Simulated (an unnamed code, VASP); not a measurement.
## RbPd4N3 in VASP and in the unnamed code

Contents of INCAR:

```
ALGO = Normal ; EDIFF = 1E-7
EDIFFG = -0.08 ; ENCUT = 700
GGA = PE ; GGA_COMPAT = False
IBRION = 2 ; ISIF = 3
ISMEAR = 0 ; LASPH = True
LCHARG = False ; LREAL = False
LWAVE = False ; NELM = 120
NELMIN = 4 ; NSW = 36
PREC = Accurate ; SIGMA = 0.15
```

File KPOINTS:

```
k-points
0
Gamma
  2 3 3
```

POSCAR

```
RbPd4N3
1.0
    7.9099377500      0.0000000000      0.0000000000
    0.0000000000      3.5577522600      2.6353271300
    0.0000000000     -3.5577522600      2.6353271300
Rb Pd N
1 4 3
Direct
    0.5000000000      0.5250711400      0.5250711400
    0.8589017000      0.3585314500      0.8924813600
    0.1410983000      0.8924813600      0.3585314500
    0.8589017000      0.8924813600      0.3585314500
    0.1410983000      0.3585314500      0.8924813600
    0.7209820400      0.2348506800      0.2348506800
    0.2790179600      0.2348506800      0.2348506800
    0.0000000000      0.6949001400      0.6949001400
```

Input for the unnamed code:

```yaml
crystal:
  lattice:
    - [7.90993775, 0.0, 0.0]
    - [0.0, 3.55775226, 2.63532713]
    - [0.0, -3.55775226, 2.63532713]
  atoms:
    - { symbol: Rb, position: [0.5, 0.52507114, 0.52507114] }
    - { symbol: Pd, position: [0.8589017, 0.35853145, 0.89248136] }
    - { symbol: Pd, position: [0.1410983, 0.89248136, 0.35853145] }
    - { symbol: Pd, position: [0.8589017, 0.89248136, 0.35853145] }
    - { symbol: Pd, position: [0.1410983, 0.35853145, 0.89248136] }
    - { symbol: "N", position: [0.72098204, 0.23485068, 0.23485068] }
    - { symbol: "N", position: [0.27901796, 0.23485068, 0.23485068] }
    - { symbol: "N", position: [0.0, 0.69490014, 0.69490014] }
basis:
  ecutwfc: 420
kpoints:
  mp_grid: { grid: [2, 3, 3] }
hamiltonian:
  xc: pbe
scf:
  occupations: { method: gaussian, width: 0.15 }
  lower_state_search: "off"
output:
  forces: true
  stress: true
  eigenvalues: true
relax:
  adjacent_minimum: "off"
  f_tol: 0.08
  max_steps: 16
  cell: { stress_tol: 0.8 }
```

Alike in both runs: task relaxation of cell and atoms; functional PBE; k mesh 2 × 3 × 3; occupations gaussian, width 0.15 eV; no spin polarisation.

|  | VASP | unnamed code |
| --- | --- | --- |
| version | VASP 6.6.1 | unnamed code |
| potentials or method | VASP PAW PBE potentials, release 64 (Rb_sv, Pd_sv_GW, N) | scalar-relativistic, plane waves, PAW |
| plane-wave cutoff (eV) | 700 | 420 |
| valence electrons in the cell | 96 | 96 |

|  | VASP | unnamed code | unnamed code less VASP |
| --- | --- | --- | --- |
| relaxed volume (Å³/atom) | 18.30 | 19.09 | +0.792 |
| relaxed length of the cell vector where the two differ most in proportion (Å) | 3.997 | 4.152 | +0.1555 |

The k mesh is coarse, so the values compare programs but aren't converged.

Run times:

|  | VASP | unnamed code |
| --- | --- | --- |
| wall time | not given | 58 s |
| run on | 1 core | 1 thread |
| processor | Intel Xeon Platinum 8559C (Emerald Rapids) | Intel Xeon 6975P-C (Granite Rapids) |
| launch command | `mpirun -np 1 vasp_std > vasp.out` | `dft run input.yaml --threads 1 --pin off --max-ram 2560MiB --backend cpu --events-out ev --progress --plain --runs-dir out` |

Each time is that of a single run on a host shared with other jobs, which can slow it. The unnamed code's time covers its whole relaxation, of 12 steps. The unnamed code was a development build. These times show the scale of the cost.
